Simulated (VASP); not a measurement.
Wanted: the native input for a VASP 6.6.1 run.

* Task: single point
* Functional: revPBE
* Dispersion: D3(BJ)
* Potentials or basis: VASP PAW PBE potentials, release 64 (C, O, H)
* Cutoff: 520 eV
* k mesh: 1 × 1 × 1
* Occupations: gaussian, width 0.005 eV
* Spin: no spin polarisation
* Dipole correction: no
* Further INCAR settings: ALGO = Normal; EDIFF = 1e-06; NBANDS = 16; NELMDL = -8

The structure of COH4 lies in POSCAR:

```
H4CO
1.0
   12.6210574607      0.0000000000      0.0000000000
    0.0000000000     13.1210574607      0.0000000000
    0.0000000000      0.0000000000     13.6210574607
C O H
1 1 4
Direct
    0.5288365100      0.4980447100      0.4925407400
    0.4158333100      0.5014663300      0.4916967500
    0.5526546200      0.4488219500      0.4313534600
    0.5645961500      0.5738448700      0.4812823400
    0.5603404900      0.4650634600      0.5610563000
    0.3930950100      0.5444851300      0.5455750300
```

One way to write it, as run:

INCAR

```
  ALGO = Normal
  EDIFF = 1E-6
  ENCUT = 520
  GGA = RE
  GGA_COMPAT = False
  ISIF = 2
  ISMEAR = 0
  IVDW = 12
  LASPH = True
  LCHARG = False
  LREAL = False
  LWAVE = False
  NBANDS = 16
  NELM = 120
  NELMDL = -8
  PREC = Accurate
  SIGMA = 0.005
```

KPOINTS

```
k-points
0
Gamma
  1 1 1
```

Potentials or basis: VASP PAW PBE potentials, release 64 (C, O, H).

The run is started by

```console
$ cat potpaw_PBE.64/C/POTCAR potpaw_PBE.64/O/POTCAR potpaw_PBE.64/H/POTCAR > POTCAR
$ mpirun -np 1 vasp_gam > vasp.out
```

It gave:

```yaml
Largest_force: 0.296 eV/Å
Gap_between_the_frontier_levels: 5.48 eV
Dispersion_energy_per_atom: -0.024 eV
```

Caveat: the PAW data sets were made with another functional, which shifts forces and pressure a little.

Run time: 4.5 min on 1 thread of Intel Xeon 8481C, with other jobs on the host, peak memory 1.6 GiB.
